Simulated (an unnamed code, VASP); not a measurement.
Two plane-wave programs on YTlO2

```xyz
4
Lattice="1.7562 1.0140 7.0694 -1.7562 1.0140 7.0694 0.0000 -2.0279 7.0694" Properties=species:S:1:pos:R:3 pbc="T T T"
Y     0.0000    0.0000   10.6040
Tl    0.0000    0.0000    0.0000
O     0.0000    0.0000   16.4508
O     0.0000    0.0000    4.7573
```

Change from the starting cell: strain +0.0875 x Voigt [0, 0, 1, 0, 0, 0], atoms carried along.

Alike in both runs: task single point; functional LDA; k mesh 9 × 9 × 9; occupations gaussian, width 0.05 eV; no spin polarisation.

|  | VASP | unnamed code |
| --- | --- | --- |
| version | VASP 6.6.1 | unnamed code |
| potentials or method | VASP PAW LDA potentials, release 64 (Y_sv, Tl_d, O) | scalar-relativistic, plane waves, PAW |
| plane-wave cutoff (eV) | 520 | 420 |
| valence electrons in the cell | 36 | 36 |

|  | VASP | unnamed code | unnamed code less VASP |
| --- | --- | --- | --- |
| gap on the k mesh at the Fermi level (eV) | 1.33 | 1.33 | +0.002 |
| least direct gap on the mesh (eV) | 1.62 | 1.62 | +0.009 |
| pressure (GPa) | -13.0 | -13.1 | -0.11 |
| traceless stress, the component that is largest in VASP (GPa) | -4.84 | -4.82 | +0.018 |
| rms of the force components (eV/Å) | 0.390 | 0.395 | +0.0055 |

LDA's correlation is that of Perdew and Zunger in VASP and of Perdew and Wang (1992) in the unnamed code. Atom by atom the forces differ by 0.006 eV/Å (rms over components).

Neither program's run includes spin-orbit coupling.
